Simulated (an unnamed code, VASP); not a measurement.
**Co: VASP beside the unnamed code**

Contents of POSCAR:

```
Co
1.0
    2.2955414878      0.0000000000      0.0000000000
    0.0000000000      2.2955414878      0.0000000000
    0.0000000000      0.0000000000      2.2955414878
Co
1
Direct
    0.0000000000      0.0000000000      0.0000000000
```

Contents of INCAR.step1:

```
SYSTEM = Co
ALGO = Normal
EDIFF = 1E-4
ENCUT = 520
GGA = PE
ISMEAR = -1
ISPIN = 2
LASPH = .TRUE.
LCHARG = .FALSE.
LMAXMIX = 4
LREAL = .FALSE.
LWAVE = .TRUE.
MAGMOM = 2.085
NBANDS = 14
NELM = 150
PREC = Accurate
SIGMA = 0.05
```

File INCAR.step2:

```
SYSTEM = Co
ALGO = Normal
EDIFF = 1E-6
ENCUT = 520
ISIF = 2
ISMEAR = -1
ISPIN = 2
ISTART = 1
LASPH = .TRUE.
LCHARG = .FALSE.
LMAXMIX = 4
LMIXTAU = .TRUE.
LORBIT = 11
LREAL = .FALSE.
LWAVE = .FALSE.
MAGMOM = 2.085
METAGGA = R2SCAN
NBANDS = 14
NELM = 150
PREC = Accurate
SIGMA = 0.05
```

Contents of KPOINTS:

```
k-points
0
G
  15 15 15
  0 0 0
```

Input for the unnamed code:

```yaml
crystal:
  lattice:
    - [2.2955414878, 0.0, 0.0]
    - [0.0, 2.2955414878, 0.0]
    - [0.0, 0.0, 2.2955414878]
  atoms:
    - { symbol: Co, position: [0.0, 0.0, 0.0], spin: 2.085 }
hamiltonian:
  xc: r2scan
  pseudopotentials:
    kind: paw
    paw:
      Co: "pseudopotentials/Co.paw"
basis:
  ecutwfc: 500
  fft_grid_basis: typed
kpoints:
  mp_grid: { grid: [15, 15, 15], shift: [0, 0, 0] }
magnetization:
  spin_polarized: true
scf:
  occupations: { method: fermi_dirac, width: 0.05 }
  lower_state_search: "off"
output:
  stress: true
  write_density: true
  write_potential: true
  elf: true
  volumetric_format: npy
```

Alike in both runs: task single point; functional r2SCAN; k mesh 15 × 15 × 15; occupations fermi-dirac, width 0.05 eV; collinear spin.

```csv
,VASP,unnamed code
version,VASP 6.6.1,unnamed code
potentials or method,"VASP PAW PBE potentials, release 64 (Co)","plane waves (500 eV) with PAW, scalar-relativistic"
plane-wave cutoff (eV),520,500
valence electrons in the cell,9,17
```

```tsv
	VASP	unnamed code	unnamed code less VASP
pressure (GPa)	6.8	7.0	+0.22
net moment per atom (μB)	2.00	2.01	+0.009
size of the moment on the site where the two differ most (μB)	2.04	2.07	+0.025
```

VASP's potentials were made for PBE, not for r2SCAN. Site moments also hang on the region over which each program counts them. VASP's potentials hold 9 valence electrons a cell and the unnamed code's 17, so a difference there can come from the potentials and not from the codes. The unnamed code's warnings: stability check not made.

How long it took:

|  | VASP | unnamed code |
| --- | --- | --- |
| wall time | not given | 22 s |
| run on | 1 core | 1 thread |
| processor | Intel Xeon 8259CL | Intel Xeon Platinum 8259CL (Skylake/Cascade Lake) |
| launch command | `mpirun -np 1 vasp_std > vasp.out` | `dft run input.yaml --threads 1 --pin off --max-ram 3584MiB --backend cpu --events-out ev --progress --plain --runs-dir out` |

Each time is that of a single run on a shared host, so it is rough. A run may also have computed things that aren't shown. The unnamed code was a development build.
